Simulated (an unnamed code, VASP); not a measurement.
## FeO: VASP beside the unnamed code

```
CELL_PARAMETERS angstrom
3.04589 0.00000 0.00000
0.00000 3.04589 0.00000
0.00000 0.00000 5.46421
ATOMIC_POSITIONS crystal
Fe 0.50000 0.00000 0.50000
Fe 0.00000 0.50000 0.00000
O 0.50000 0.50000 0.25000
O 0.50000 0.50000 0.75000
```

Alike in both runs: task single point; functional PBEsol; k mesh 9 × 9 × 5; occupations fermi-dirac, width 0.05 eV; collinear spin.

|  | VASP | unnamed code |
| --- | --- | --- |
| version | VASP 6.6.1 | unnamed code |
| potentials or method | VASP PAW PBE potentials, release 64 (Fe, O) | unnamed-code PAW |
| plane-wave cutoff (eV) | 520 | 420 |
| valence electrons in the cell | 28 | 44 |

The unnamed code gave:

* gap on the k mesh at the Fermi level (eV): none
* pressure (GPa): -18.4
* traceless stress, the component that is largest in VASP (GPa): -3.06
* net moment per atom (μB): 0.00
* size of the moment on the site where the two differ most (μB): 3.13

Q: Which values does VASP return?

A: gap on the k mesh at the Fermi level (eV): none; pressure (GPa): -18.2; traceless stress, the component that is largest in VASP (GPa): -2.78; net moment per atom (μB): 0.00; size of the moment on the site where the two differ most (μB): 3.32.

VASP's potentials were made for PBE, not for PBEsol. Site moments also hang on the region over which each program counts them. A gap of «none» marks a metal or a gap that the smearing closes. VASP's potentials hold 28 valence electrons a cell and the unnamed code's 44, so a difference there can come from the potentials and not from the codes.

How long it took:

|  | VASP | unnamed code |
| --- | --- | --- |
| wall time | not given | 3.5 s |
| run on | 1 core | 2 threads |
| processor | Intel Xeon 6975P-C (Granite Rapids) | AMD EPYC 9R45 (Zen 5) |
| launch command | `mpirun -np 1 vasp_std > vasp.out` | `dft run input.yaml --threads 2 --pin off --max-ram 5632MiB --backend cpu --events-out ev --progress --plain --runs-dir out` |

Each run was timed once on a shared host, so it is rough. A run may also have computed things that aren't shown. The unnamed code was a development build. These times show the scale of the cost.
